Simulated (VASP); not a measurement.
Here is a VASP 6.6.1 calculation.

Contents of INCAR:

```
SYSTEM = AgSn
  ALGO = Normal
  DIPOL = 0.5 0.5 0.305
  EDIFF = 1E-6
  ENCUT = 400
  GGA = PE
  GGA_COMPAT = .False.
  IDIPOL = 3
  ISIF = 2
  ISMEAR = 0
  LASPH = .True.
  LCHARG = .False.
  LDIPOL = .True.
  LREAL = .False.
  LWAVE = .False.
  NBANDS = 20
  NELM = 120
  NELMDL = -8
  PREC = Accurate
  SIGMA = 0.1
```

File KPOINTS:

```
k-points
0
Gamma
  12 12 1
  0 0 0
```

File POSCAR:

```
AgSn
1.0
    4.6107615916      0.0000000000      0.0000000000
   -2.3053807958      3.9930366691      0.0000000000
    0.0000000000      0.0000000000     26.2454227200
Ag Sn
1 1
Direct
    0.3333333333      0.6666666667      0.3068299930
    0.6666666667      0.3333333333      0.3028001193
```

Potentials or basis: VASP PAW PBE potentials, release 64 (Ag, Sn_d).

Command:

```sh
$ cat potpaw_PBE.64/Ag/POTCAR potpaw_PBE.64/Sn_d/POTCAR > POTCAR
$ mpirun -np 1 vasp_std > vasp.out
```

(1) Predict the largest force.

(2) Estimate the band gap on the k mesh.

Results:

(1) 0.025 eV/Å.

(2) zero (an odd number of electrons rules out a gap without spin polarisation).

Caveat: spin-orbit coupling is left out, which moves the levels of the heavy elements.

Run time: the PBE single point behind this (2 atoms in its input) took 7.3 min on one MPI rank of Intel Xeon (Emerald Rapids). The host was shared with other jobs, which can slow a run.
